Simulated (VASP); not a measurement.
# BaTiO3 (R3m) in VASP: settings compared

Aim: see how the results for BaTiO3 move with the level of theory and the settings. Levels: revPBE, PBEsol. Tasks: single point.

Everything below comes from runs of VASP 6.6.1. Logs are shortened: lines on timing, memory, paths and dates and some standing lists are left out, and cuts for length are marked.

## Step 1: The cell of the first run

It takes space group R3m (No. 160, trigonal). The conventional cell has a = 5.655 Å, b = 5.655 Å, c = 6.955 Å, α = 90.00°, β = 90.00°, γ = 120.00°. Within 3.7 Å of Ba (site symmetry 3m) lie 12 O at 2.79 to 2.89 Å and 8 Ti at 3.37 to 3.59 Å. Ti (site symmetry 3m) has 6 O at 1.87 to 2.14 Å within 2.5 Å. O (site symmetry m) has 2 Ti at 1.87 to 2.14 Å within 2.5 Å.

## Step 2: Single point, revPBE

Input file INCAR:

```
PREC = Accurate
ENCUT = 1340
EDIFF = 1E-6
ISMEAR = 0
SIGMA = 0.01
LREAL = False
LASPH = True
NELM = 120
ALGO = Normal
ISIF = 2
LWAVE = False
LCHARG = True
GGA = RE
LELF = True
LVHAR = True
NBANDS = 28
GGA_COMPAT = False
```

Input file KPOINTS:

```
Automatic mesh
0
Gamma
  4 4 4
  0.5 0.5 0.5
```

Input file POSCAR:

```
BaTiO3
1.0
    2.8273665000      1.6323808099      2.3183933333
   -2.8273665000      1.6323808099      2.3183933333
    0.0000000000     -3.2647616197      2.3183933333
Ba Ti O
1 1 3
Direct
    0.0000000000      0.0000000000      0.0000000000
    0.4845003333      0.4845003333      0.4845003333
    0.5086005000      0.5086005000      0.0175000000
    0.0175000000      0.5086005000      0.5086005000
    0.5086005000      0.0175000000      0.5086005000
```

Potentials or basis: VASP PAW PBE potentials, release 64 (Ba_sv, Ti_sv, O_h).

Launch:

```bash
$ cat potpaw_PBE.64/Ba_sv/POTCAR potpaw_PBE.64/Ti_sv/POTCAR potpaw_PBE.64/O_h/POTCAR > POTCAR
$ mpirun -np 1 vasp_std > vasp.out
```

OUTCAR:

```text
PREC = Accurate
   ENCUT = 1340
   EDIFF = 1E-6
   ISMEAR = 0
   LREAL = False
   LASPH = True
   NELM = 120
   ISIF = 2
   GGA = RE

 ion  position               nearest neighbor table
   1  0.000  0.000  0.000-   4 2.79   5 2.79   3 2.79   5 2.83   4 2.83   4 2.83   5 2.83   3 2.83
                             3 2.83   4 2.89   5 2.89   3 2.89   2 3.37   2 3.43   2 3.43   2 3.43
   2  0.485  0.485  0.485-   3 1.87   4 1.87   5 1.87   3 2.14   4 2.14   5 2.14   1 3.37   1 3.43
                             1 3.43   1 3.43   1 3.50   1 3.50   1 3.50   1 3.59
   3  0.509  0.509  0.017-   2 1.87   2 2.14   1 2.79   1 2.83   1 2.83   1 2.89
   4  0.017  0.509  0.509-   2 1.87   2 2.14   1 2.79   1 2.83   1 2.83   1 2.89
   5  0.509  0.017  0.509-   2 1.87   2 2.14   1 2.79   1 2.83   1 2.83   1 2.89

  LATTYP: Found a trigonal (rhomboedric) cell.
 ALAT       =     4.0041998054
 COS(alpha) =     0.0028448624

  Lattice vectors:

 A1 = (   2.8273665000,   1.6323808099,   2.3183933333)
 A2 = (  -2.8273665000,   1.6323808099,   2.3183933333)
 A3 = (   0.0000000000,  -3.2647616197,   2.3183933333)

Analysis of symmetry for initial positions (statically):
=====================================================================
 Subroutine PRICEL returns:
 Original cell was already a primitive cell.

 Routine SETGRP: Setting up the symmetry group for a
 trigonal (rhombohedral) supercell.

 Subroutine GETGRP returns: Found  6 space group operations
 (whereof  6 operations were pure point group operations)
 out of a pool of 12 trial point group operations.

The static configuration has the point symmetry C_3v.

Analysis of symmetry for dynamics (positions and initial velocities):
=====================================================================
 Subroutine PRICEL returns:
 Original cell was already a primitive cell.

 Routine SETGRP: Setting up the symmetry group for a
 trigonal (rhombohedral) supercell.

 Subroutine GETGRP returns: Found  6 space group operations
 (whereof  6 operations were pure point group operations)
 out of a pool of 12 trial point group operations.

The dynamic configuration has the point symmetry C_3v.

 Subroutine INISYM returns: Found  6 space group operations
 (whereof  6 operations are pure point group operations),
 and found     1 'primitive' translations

----------------------------------------------------------------------------------------

                                     Primitive cell

  volume of cell :      64.2010

  direct lattice vectors                    reciprocal lattice vectors
     2.827366500  1.632380810  2.318393333     0.176843009  0.102100359  0.143777731
    -2.827366500  1.632380810  2.318393333    -0.176843009  0.102100359  0.143777731
     0.000000000 -3.264761620  2.318393333     0.000000000 -0.204200718  0.143777731

  length of vectors
     4.004199805  4.004199805  4.004199805     0.249739803  0.249739803  0.249739803

  position of ions in fractional coordinates (direct lattice)
     0.000000000  0.000000000  0.000000000
     0.484500333  0.484500333  0.484500333
     0.508600500  0.508600500  0.017500000
     0.017500000  0.508600500  0.508600500
     0.508600500  0.017500000  0.508600500

  ion indices of the primitive-cell ions
   primitive index   ion index
                 1           1
                 2           2
                 3           3
                 4           4
                 5           5

----------------------------------------------------------------------------------------

 KPOINTS: Automatic mesh

Automatic generation of k-mesh.
 Grid dimensions read from file:
 generate k-points for:    4    4    4

 Generating k-lattice:

  Cartesian coordinates                     Fractional coordinates (reciprocal lattice)
     0.044210752  0.025525090  0.035944433     0.250000000  0.000000000  0.000000000
    -0.044210752  0.025525090  0.035944433     0.000000000  0.250000000  0.000000000
     0.000000000 -0.051050179  0.035944433     0.000000000  0.000000000  0.250000000

  Length of vectors
     0.062434951  0.062434951  0.062434951

  Shift w.r.t. Gamma in fractional coordinates (k-lattice)
     0.500000000  0.500000000  0.500000000

 Subroutine IBZKPT returns following result:
 ===========================================

 Found     10 irreducible k-points:

 Following reciprocal coordinates:
            Coordinates               Weight
  0.125000  0.125000  0.125000      2.000000
  0.375000  0.125000  0.125000      6.000000
 -0.375000  0.125000  0.125000      6.000000
 -0.125000  0.125000  0.125000      6.000000
  0.375000  0.375000  0.125000      6.000000
 -0.375000  0.375000  0.125000     12.000000
 -0.125000  0.375000  0.125000     12.000000
 -0.375000 -0.375000  0.125000      6.000000
  0.375000  0.375000  0.375000      2.000000
 -0.375000  0.375000  0.375000      6.000000
   k-points           NKPTS =     10   k-points in BZ     NKDIM =     10   number of bands    NBANDS=     28
   number of dos      NEDOS =    301   number of ions     NIONS =      5
   total plane-waves  NPLWV = 110592
   dimension x,y,z NGX =    48 NGY =   48 NGZ =   48
   dimension x,y,z NGXF=    96 NGYF=   96 NGZF=   96
   ions per type =               1   1   3
   NGX,Y,Z   is equivalent  to a cutoff of  19.93, 19.93, 19.93 a.u.
   NGXF,Y,Z  is equivalent  to a cutoff of  39.86, 39.86, 39.86 a.u.
 SYSTEM =  unknown system
   PREC   = accura    normal or accurate (medium, high low for compatibility)
   ISTART =      0    job   : 0-new  1-cont  2-samecut
   ICHARG =      2    charge: 1-file 2-atom 10-const
   ISPIN  =      1    spin polarized calculation?
   LNONCOLLINEAR =      F non collinear calculations
   LSORBIT =      F    spin-orbit coupling
   LASPH  =      T    aspherical Exc in radial PAW
   ENCUT  = 1340.0 eV  98.49 Ry    9.92 a.u.  11.95 11.95 11.95*2*pi/ulx,y,z
   NELM   =    120;   NELMIN=  2; NELMDL= -5     # of ELM steps
   EDIFF  = 0.1E-05   stopping-criterion for ELM
   LREAL  =      F    real-space projection
   EDIFFG = 0.1E-04   stopping-criterion for IOM
   NSW    =      0    number of steps for IOM
   IBRION =     -1    ionic relax: 0-MD 1-quasi-New 2-CG
   NFREE  =      0    steps in history (QN), initial steepest desc. (CG)
   ISIF   =      2    stress and relaxation
   ISYM   =      2    0-nonsym 1-usesym 2-fastsym
   POTIM  = 0.5000    time-step for ionic-motion
   TEBEG  =    0.0;   TEEND  =   0.0 temperature during run
   PSTRESS=    0.0 pullay stress
   NELECT =      40.0000    total number of electrons
   NUPDOWN=      -1.0000    fix difference up-down
   EMIN   =  10.00;   EMAX   =-10.00  energy-range for DOS
   EFERMI =   0.00;   METHOD = LEGACY
   ISMEAR =     0;   SIGMA  =   0.01  broadening in eV -4-tet -1-fermi 0-gaus
   EFERMI_NEDOS =   21; number of points for ismear=-14 and -15
   IALGO  =     38    algorithm
   IMIX   =      4    mixing-type and parameters
     AMIX     =   0.40;   BMIX     =  1.00
     AMIX_MAG =   1.60;   BMIX_MAG =  1.00
  volume/ion in A,a.u.               =      12.84        86.65
  Fermi-wavevector in a.u.,A,eV,Ry     =   1.398237  2.642285 26.600304  1.955067
  Thomas-Fermi vector in A             =   2.521415
   LORBIT       =      0    0 simple, 1 ext, 2 COOP (PROOUT), +10 PAW based schemes
   GGA     = RE    functional components
   LHFCALC =     F    Hartree Fock is set to
   AEXX    =    0.0000 exact exchange contribution
   IVDW    =     0    specifies the selected vdW correction
   LEPSILON=     F    determine dielectric tensor
   LRPA    =     F    only Hartree local field effects (RPA)
 non-spin polarized calculation
 Gauss-broadening in eV      SIGMA  =   0.01
  energy-cutoff  :     1340.00
  volume of cell :       64.20
 maximum number of plane-waves:      7165
   NGX = 23   NGY = 23   NGZ = 23

 number of electron      40.0000001 magnetization

 Free energy of the ion-electron system (eV)
  ---------------------------------------------------
  ext. energy  EPLUGINS =         0.00000000
  ---------------------------------------------------
  free energy    TOTEN  =       -38.21610918 eV

  energy without entropy =      -38.21610918  energy(sigma->0) =      -38.21610918

 E-fermi :   4.1085     XC(G=0): -11.0854

 val. band max:        4.0593331590   @ k =   0.3750   0.3750   0.3750
 cond. band min:       6.8617788166   @ k =  -0.1250   0.1250   0.1250
 fundamental gap:      2.8024456576
 Fermi energy:         4.1085149798

 k-point     1 :       0.1250    0.1250    0.1250
  band No.  band energies     occupation
      1     -52.1657      2.00000
      2     -28.3765      2.00000
      3     -28.3748      2.00000
      4     -28.3748      2.00000
      5     -20.5664      2.00000
      6     -12.6452      2.00000
[... 20 lines left out ...]
     27      10.2115      0.00000
     28      12.3420      0.00000

 k-point     2 :       0.3750    0.1250    0.1250
  band No.  band energies     occupation
      1     -52.1649      2.00000
      2     -28.4125      2.00000
      3     -28.3742      2.00000
      4     -28.3733      2.00000
      5     -20.4918      2.00000
      6     -12.7071      2.00000
[... 20 lines left out ...]
     27      11.8573      0.00000
     28      12.9367      0.00000

 k-point     3 :      -0.3750    0.1250    0.1250
  band No.  band energies     occupation
      1     -52.1649      2.00000
      2     -28.4125      2.00000
      3     -28.3742      2.00000
      4     -28.3733      2.00000
      5     -20.4912      2.00000
      6     -12.7096      2.00000
[... 20 lines left out ...]
     27      11.8481      0.00000
     28      12.9327      0.00000

 k-point     4 :      -0.1250    0.1250    0.1250
  band No.  band energies     occupation
      1     -52.1657      2.00000
      2     -28.3767      2.00000
      3     -28.3748      2.00000
      4     -28.3746      2.00000
      5     -20.5658      2.00000
      6     -12.6473      2.00000
[... 144 lines left out ...]
     27      12.5100      0.00000
     28      13.1808      0.00000

 k-point     9 :       0.3750    0.3750    0.3750
  band No.  band energies     occupation
      1     -52.1636      2.00000
      2     -28.4091      2.00000
      3     -28.4080      2.00000
      4     -28.4080      2.00000
      5     -20.3874      2.00000
      6     -12.0503      2.00000
[... 20 lines left out ...]
     27      12.2036      0.00000
     28      12.2036      0.00000

 k-point    10 :      -0.3750    0.3750    0.3750
  band No.  band energies     occupation
      1     -52.1636      2.00000
      2     -28.4098      2.00000
      3     -28.4080      2.00000
      4     -28.4074      2.00000
      5     -20.3872      2.00000
      6     -12.0445      2.00000
[... 20 lines left out ...]
     27      12.1064      0.00000
     28      12.2445      0.00000

------------------------ aborting loop because EDIFF is reached ----------------------------------------

  FORCE on cell =-STRESS in cart. coord.  units (eV):
  Direction    XX          YY          ZZ          XY          YZ          ZX
  --------------------------------------------------------------------------------------
  -------------------------------------------------------------------------------------
  Total        3.9280842      3.9280842      3.8488230      0.0000000      0.0000000      0.0000000
  in kB       98.0278365     98.0278365     96.0498216      0.0000000      0.0000000      0.0000000
  external PRESSURE =      97.3684982 kB  Pullay stress =       0.0000000 kB

 VOLUME and BASIS-vectors are now :
 -----------------------------------------------------------------------------
  energy-cutoff  :     1340.00
  volume of cell :       64.20
      direct lattice vectors                 reciprocal lattice vectors
     2.827366500  1.632380810  2.318393333     0.176843009  0.102100359  0.143777731
    -2.827366500  1.632380810  2.318393333    -0.176843009  0.102100359  0.143777731
     0.000000000 -3.264761620  2.318393333     0.000000000 -0.204200718  0.143777731

 POSITION                                       TOTAL-FORCE (eV/Angst)
 -----------------------------------------------------------------------------------
      0.00000      0.00000      0.00000         0.000000     -0.000000     -0.102206
      0.00000      0.00000      3.36979         0.000000      0.000000      0.231465
      0.00000      1.60333      2.39884         0.000000      0.144125     -0.043086
     -1.38852     -0.80166      2.39884        -0.124816     -0.072062     -0.043086
      1.38852     -0.80166      2.39884         0.124816     -0.072062     -0.043086
 -----------------------------------------------------------------------------------
    total drift:                                0.000000     -0.000000      0.000213

  FREE ENERGIE OF THE ION-ELECTRON SYSTEM (eV)
  ---------------------------------------------------
  free  energy   TOTEN  =       -38.2161091765 eV

  energy  without entropy=      -38.2161091765  energy(sigma->0) =      -38.21610918
```

Run time: 74 s. Hardware: 1 thread of AMD EPYC 7R13 (Zen 3), shared host; peak memory 0.33 GiB.

Results:

```
Free energy            : -38.2161 eV
Pressure               : 9.7 GPa
Largest force          : 0.231 eV/Å
Band gap on the k mesh : 2.80 eV (least direct gap 3.09 eV)
```

Forces in eV/Å, atoms in the order of the input:
```
Ba   0.000  0.000 -0.102
Ti   0.000  0.000  0.231
O    0.000  0.144 -0.043
O   -0.125 -0.072 -0.043
O    0.125 -0.072 -0.043
```

Levels at points of the mesh, in eV from the valence-band top:
```csv
k point,band 17,band 18,band 19,band 20,band 21,band 22,band 23,band 24
"(0.12, 0.12, 0.12)",-1.11,-0.75,-0.44,-0.44,2.98,2.98,3.01,5.24
```

Caveat: the cell stands under pressure; the PAW data sets were made with another functional, which shifts forces and pressure a little; spin-orbit coupling is left out, which moves the levels of the heavy elements; a shifted mesh leaves out Γ, where band edges can lie. A k mesh can miss the band edges.

## Step 3: Single point, PBEsol

Input file INCAR:

```
ALGO = Normal
EDIFF = 1E-6
ENCUT = 1340
GGA = PS
GGA_COMPAT = F
ISIF = 2
ISMEAR = 0
LASPH = T
LCHARG = F
LREAL = F
LWAVE = F
NBANDS = 28
NELM = 120
PREC = Accurate
SIGMA = 0.01
```

KPOINTS is that of step 2.

POSCAR is that of step 2.

Potentials or basis: VASP PAW PBE potentials, release 64 (Ba_sv, Ti_sv, O_h).

Launch:

```bash
$ cat potpaw_PBE.64/Ba_sv/POTCAR potpaw_PBE.64/Ti_sv/POTCAR potpaw_PBE.64/O_h/POTCAR > POTCAR
$ mpirun -np 1 vasp_std > vasp.out
```

Wall time 67 s (1 thread of AMD EPYC 7R13 (Zen 3), shared host); peak memory 0.33 GiB.

The run converged. Its results:

- Free energy: -42.0348 eV
- Pressure: 0.4 GPa
- Largest force: 0.170 eV/Å
- Band gap on the k mesh: 2.75 eV (least direct gap 3.04 eV)

Forces in eV/Å, atoms in the order of the input:
```
Ba   0.000  0.000 -0.120
Ti   0.000  0.000  0.170
O    0.000  0.075 -0.017
O   -0.065 -0.037 -0.017
O    0.065 -0.037 -0.017
```

Stress tensor (GPa, compression positive):
```
0.48 0.00 0.00
0.00 0.48 0.00
0.00 0.00 0.34
```

Levels at points of the mesh, in eV from the valence-band top:
```tsv
k point	band 16	band 17	band 18	band 19	band 20	band 21	band 22	band 23	band 24	band 25
(0.12, 0.12, 0.12)	-1.70	-1.14	-0.76	-0.44	-0.44	2.93	2.93	2.96	5.27	5.27
```

Caveat: the PAW data sets were made with another functional, which shifts forces and pressure a little; spin-orbit coupling is left out, which moves the levels of the heavy elements; a shifted mesh leaves out Γ, where band edges can lie.
